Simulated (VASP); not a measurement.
# NbP (F-43m) in VASP: relaxation of cell and atoms with PBE

Aim: the relaxation of cell and atoms of NbP with PBE.

Program: VASP 6.6.1. These are calculated values, not measurements. Logs are shortened: lines on timing, memory, paths and dates and some standing lists are left out, and cuts for length are marked.

## Step 1: The cell of the first run

Symmetry: F-43m, No. 216, cubic system. Conventional cell: a = 5.442 Å, b = 5.442 Å, c = 5.442 Å, α = 90.00°, β = 90.00°, γ = 90.00°. Nb (site symmetry -43m) has 4 P at 2.36 Å within 3.1 Å. Within 3.1 Å of P (site symmetry -43m) lie 4 Nb at 2.36 Å.

## Step 2: Relaxation of cell and atoms, PBE, non-collinear spin, typed start, spin-orbit coupling

Contents of INCAR:

```
PREC = Accurate
ENCUT = 600
EDIFF = 1E-6
ISMEAR = -1
SIGMA = 0.1
LREAL = F
LASPH = T
NELM = 150
ALGO = Normal
ISIF = 3
LWAVE = F
LCHARG = F
MAGMOM = 0.278 -0.846 0.455 0 0 0
LORBIT = 11
LSORBIT = T
GGA_COMPAT = F
LORBMOM = T
LMAXMIX = 4
GGA = PE
IBRION = 2
NSW = 100
EDIFFG = -0.01
```

Contents of KPOINTS:

```
Automatic mesh
0
Gamma
  9 9 9
```

Contents of POSCAR:

```
NbP
1.0
    0.0000000000      2.7207569400      2.7207569400
    2.7207569400      0.0000000000      2.7207569400
    2.7207569400      2.7207569400      0.0000000000
Nb P
1 1
Direct
    0.0000000000      0.0000000000      0.0000000000
    0.2500000000      0.2500000000      0.2500000000
```

Potentials or basis: VASP PAW PBE potentials, release 64 (Nb_sv, P).

The run is started by

```bash
> cat potpaw_PBE.64/Nb_sv/POTCAR potpaw_PBE.64/P/POTCAR > POTCAR
> mpirun -np 1 vasp_ncl > vasp.out
```

OUTCAR:

```text
PREC = Accurate
   ENCUT = 600
   EDIFF = 1E-6
   ISMEAR = -1
   LREAL = F
   LASPH = T
   NELM = 150
   ISIF = 3
   LORBIT = 11
   LSORBIT = T
   GGA = PE
   IBRION = 2
   NSW = 100
   EDIFFG = -0.01

 ion  position               nearest neighbor table
   1  0.000  0.000  0.000-   2 2.36   2 2.36   2 2.36   2 2.36
   2  0.250  0.250  0.250-   1 2.36   1 2.36   1 2.36   1 2.36

  LATTYP: Found a face centered cubic cell.
 ALAT       =     5.4415138800

  Lattice vectors:

 A1 = (   0.0000000000,   2.7207569400,   2.7207569400)
 A2 = (   2.7207569400,   0.0000000000,   2.7207569400)
 A3 = (   2.7207569400,   2.7207569400,   0.0000000000)

Analysis of symmetry for initial positions (statically):
=====================================================================
 Subroutine PRICEL returns:
 Original cell was already a primitive cell.

 Routine SETGRP: Setting up the symmetry group for a
 face centered cubic supercell.

 Subroutine GETGRP returns: Found 24 space group operations
 (whereof 24 operations were pure point group operations)
 out of a pool of 48 trial point group operations.

The static configuration has the point symmetry T_d .

Analysis of symmetry for dynamics (positions and initial velocities):
=====================================================================
 Subroutine PRICEL returns:
 Original cell was already a primitive cell.

 Routine SETGRP: Setting up the symmetry group for a
 face centered cubic supercell.

 Subroutine GETGRP returns: Found 24 space group operations
 (whereof 24 operations were pure point group operations)
 out of a pool of 48 trial point group operations.

The dynamic configuration has the point symmetry T_d .

Analysis of structural, dynamic, and magnetic symmetry:
=====================================================================
 Subroutine PRICEL returns:
 Original cell was already a primitive cell.

 Routine SETGRP: Setting up the symmetry group for a
 face centered cubic supercell.

 Subroutine GETGRP returns: Found  1 space group operations
 (whereof  1 operations were pure point group operations)
 out of a pool of 48 trial point group operations.

The overall configuration has the point symmetry C_1 .

 Subroutine INISYM returns: Found  1 space group operations
 (whereof  1 operations are pure point group operations),
 and found     1 'primitive' translations

----------------------------------------------------------------------------------------

                                     Primitive cell

  volume of cell :      40.2809

  direct lattice vectors                    reciprocal lattice vectors
     0.000000000  2.720756940  2.720756940    -0.183772388  0.183772388  0.183772388
     2.720756940  0.000000000  2.720756940     0.183772388 -0.183772388  0.183772388
     2.720756940  2.720756940  0.000000000     0.183772388  0.183772388 -0.183772388

  length of vectors
     3.847731364  3.847731364  3.847731364     0.318303113  0.318303113  0.318303113

  position of ions in fractional coordinates (direct lattice)
     0.000000000  0.000000000  0.000000000
     0.250000000  0.250000000  0.250000000

  ion indices of the primitive-cell ions
   primitive index   ion index
                 1           1
                 2           2

----------------------------------------------------------------------------------------

 KPOINTS: Automatic mesh

Automatic generation of k-mesh.
 Grid dimensions read from file:
 generate k-points for:    9    9    9

 Generating k-lattice:

  Cartesian coordinates                     Fractional coordinates (reciprocal lattice)
[... 102 lines left out ...]

 Free energy of the ion-electron system (eV)
  ---------------------------------------------------
  ext. energy  EPLUGINS =         0.00000000
  ---------------------------------------------------
  free energy    TOTEN  =       -15.77174496 eV

  energy without entropy =      -15.70817754  energy(sigma->0) =      -15.73996125

------------------------ aborting loop because EDIFF is reached ----------------------------------------

  FORCE on cell =-STRESS in cart. coord.  units (eV):
  Direction    XX          YY          ZZ          XY          YZ          ZX
  --------------------------------------------------------------------------------------
  -------------------------------------------------------------------------------------
  Total        2.5087963      2.5087873      2.5087944     -0.0000099      0.0000069      0.0000043
  in kB       99.7876408     99.7872800     99.7875633     -0.0003953      0.0002728      0.0001714
  external PRESSURE =      99.7874947 kB  Pullay stress =       0.0000000 kB
[... 23 lines left out ...]
--------------------------------------- Ionic step        2  -------------------------------------------

 number of electron      17.9999998 magnetization       0.0000651     -0.0001047      0.0000595

 E-fermi :   6.0042     XC(G=0):  -9.8138

 val. band max:        6.0038508769   @ k =   0.0000  -0.1111   0.0000
 cond. band min:       6.0137430825   @ k =   0.0000  -0.1111   0.0000
 fundamental gap:      0.0098922057
 Fermi energy:         6.0042026022

 k-point     1 :       0.0000    0.0000    0.0000
  band No.  band energies     occupation
      1     -49.4625      1.00000
      2     -49.4624      1.00000
      3     -26.8868      1.00000
      4     -26.8868      1.00000
      5     -24.8275      1.00000
      6     -24.8275      1.00000
[... 762 lines left out ...]
--------------------------------------- Ionic step        4  -------------------------------------------

 number of electron      18.0000001 magnetization      -0.0000004      0.0000006     -0.0000003

 Free energy of the ion-electron system (eV)
  ---------------------------------------------------
  ext. energy  EPLUGINS =         0.00000000
  ---------------------------------------------------
  free energy    TOTEN  =       -15.86754033 eV

  energy without entropy =      -15.79425341  energy(sigma->0) =      -15.83089687

 E-fermi :   6.9600     XC(G=0): -10.2498

 val. band max:        6.9522853937   @ k =  -0.1111  -0.3333   0.2222
 cond. band min:       6.9686799226   @ k =   0.0000   0.0000  -0.1111
 fundamental gap:      0.0163945289
 Fermi energy:         6.9599500011

 k-point     1 :       0.0000    0.0000    0.0000
  band No.  band energies     occupation
      1     -48.3158      1.00000
      2     -48.3158      1.00000
      3     -25.7671      1.00000
      4     -25.7671      1.00000
      5     -23.7156      1.00000
      6     -23.7156      1.00000
[... 716 lines left out ...]
  FREE ENERGIE OF THE ION-ELECTRON SYSTEM (eV)
  ---------------------------------------------------
  free  energy   TOTEN  =       -15.8675403274 eV

  energy  without entropy=      -15.7942534117  energy(sigma->0) =      -15.83089687

 reached required accuracy - stopping structural energy minimisation

 orbital moment (x)

 # of ion     p       d       tot
 ----------------------------------------
  1         0.000   0.000   0.000
  2        -0.000   0.000  -0.000
 ----------------------------------------
           -0.000   0.000  -0.000

 orbital moment (y)

 # of ion     p       d       tot
 ----------------------------------------
  1        -0.000  -0.000  -0.000
  2         0.000   0.000   0.000
 ----------------------------------------
           -0.000  -0.000  -0.000

 orbital moment (z)

 # of ion     p       d       tot
 ----------------------------------------
  1         0.000   0.000   0.000
  2         0.000   0.000   0.000
 ----------------------------------------
            0.000   0.000   0.000

 Spin-Orbit-Coupling matrix elements

 Ion:    1  E_soc:     -0.1778318
 l=   1
     0.0000000    -0.0266414    -0.0266414
    -0.0266414     0.0000000    -0.0266414
    -0.0266414    -0.0266414     0.0000000
 l=   2
     0.0000000    -0.0005065     0.0000000    -0.0005065    -0.0024907
    -0.0005065     0.0000000    -0.0018680    -0.0005065    -0.0006227
     0.0000000    -0.0018680     0.0000000    -0.0018680     0.0000000
    -0.0005065    -0.0005065    -0.0018680     0.0000000    -0.0006227
    -0.0024907    -0.0006227     0.0000000    -0.0006227     0.0000000
 l=   3
     0.0000000     0.0000000     0.0000000     0.0000000     0.0000000     0.0000000     0.0000000
     0.0000000     0.0000000     0.0000000     0.0000000     0.0000000     0.0000000     0.0000000
     0.0000000     0.0000000     0.0000000     0.0000000     0.0000000     0.0000000     0.0000000
     0.0000000     0.0000000     0.0000000     0.0000000     0.0000000     0.0000000     0.0000000
     0.0000000     0.0000000     0.0000000     0.0000000     0.0000000     0.0000000     0.0000000
     0.0000000     0.0000000     0.0000000     0.0000000     0.0000000     0.0000000     0.0000000
     0.0000000     0.0000000     0.0000000     0.0000000     0.0000000     0.0000000     0.0000000

 Ion:    2  E_soc:     -0.0012538
 l=   1
     0.0000000    -0.0002090    -0.0002090
    -0.0002090     0.0000000    -0.0002090
    -0.0002090    -0.0002090     0.0000000
 l=   2
     0.0000000     0.0000000     0.0000000     0.0000000     0.0000000
     0.0000000     0.0000000     0.0000000     0.0000000     0.0000000
     0.0000000     0.0000000     0.0000000     0.0000000     0.0000000
     0.0000000     0.0000000     0.0000000     0.0000000     0.0000000
     0.0000000     0.0000000     0.0000000     0.0000000     0.0000000
 l=   3
     0.0000000     0.0000000     0.0000000     0.0000000     0.0000000     0.0000000     0.0000000
     0.0000000     0.0000000     0.0000000     0.0000000     0.0000000     0.0000000     0.0000000
     0.0000000     0.0000000     0.0000000     0.0000000     0.0000000     0.0000000     0.0000000
     0.0000000     0.0000000     0.0000000     0.0000000     0.0000000     0.0000000     0.0000000
     0.0000000     0.0000000     0.0000000     0.0000000     0.0000000     0.0000000     0.0000000
     0.0000000     0.0000000     0.0000000     0.0000000     0.0000000     0.0000000     0.0000000
     0.0000000     0.0000000     0.0000000     0.0000000     0.0000000     0.0000000     0.0000000

 total charge

# of ion       s       p       d       tot
------------------------------------------
    1        2.170   5.991   2.500  10.661
    2        1.036   1.570   0.000   2.605
--------------------------------------------------
tot          3.206   7.561   2.500  13.267

 magnetization (x)

# of ion       s       p       d       tot
------------------------------------------
    1        0.000   0.000  -0.000  -0.000
    2        0.000   0.000   0.000   0.000
--------------------------------------------------
tot          0.000   0.000  -0.000  -0.000

 magnetization (y)

# of ion       s       p       d       tot
------------------------------------------
    1        0.000  -0.000   0.000   0.000
    2       -0.000  -0.000   0.000  -0.000
--------------------------------------------------
tot         -0.000  -0.000   0.000   0.000

 magnetization (z)

# of ion       s       p       d       tot
------------------------------------------
    1        0.000   0.000  -0.000  -0.000
    2        0.000   0.000   0.000   0.000
--------------------------------------------------
tot          0.000   0.000  -0.000  -0.000
```

Wall time 2.5 h (1 thread of Intel Xeon 6975P-C (Granite Rapids), shared host); peak memory 1.3 GiB.

What came out:

```
Free energy                                           : -15.8675 eV
Relaxed volume                                        : 21.78 Å³/atom
Relaxed cell                                          : a = 3.950 Å, b = 3.950 Å, c = 3.950 Å, α = 60.00°, β = 60.00°, γ = 60.00°
Space group after relaxing (to 0.1 Å)                 : F-43m (No. 216)
Energy gained by relaxing                             : 47.9 meV/atom
Ionic steps                                           : 4
Pressure after relaxing                               : 0.0 GPa
Net moment                                            : 0.00 μB per cell
Valence electrons inside the program's atomic spheres : Nb 10.66; P 2.60
```

The path:
```csv
step,energy change (eV),largest force (eV/Å),pressure (GPa),volume (Å³)
1,0.0000,0.0000,9.98,40.28
2,0.0369,0.0000,-8.74,48.05
3,-0.0958,0.0000,-0.19,43.64
4,-0.0958,0.0000,0.00,43.57
```

Final structure:
```xyz
2
Lattice="0.0000 2.7928 2.7928 2.7928 0.0000 2.7928 2.7928 2.7928 0.0000" Properties=species:S:1:pos:R:3 pbc="T T T"
Nb    2.7928    5.5856    2.7928
P     1.3964    1.3964    1.3964
```

Moments on the atoms (μB; x, y, z):
```
Nb  0.00 0.00 0.00
P   0.00 0.00 0.00
```
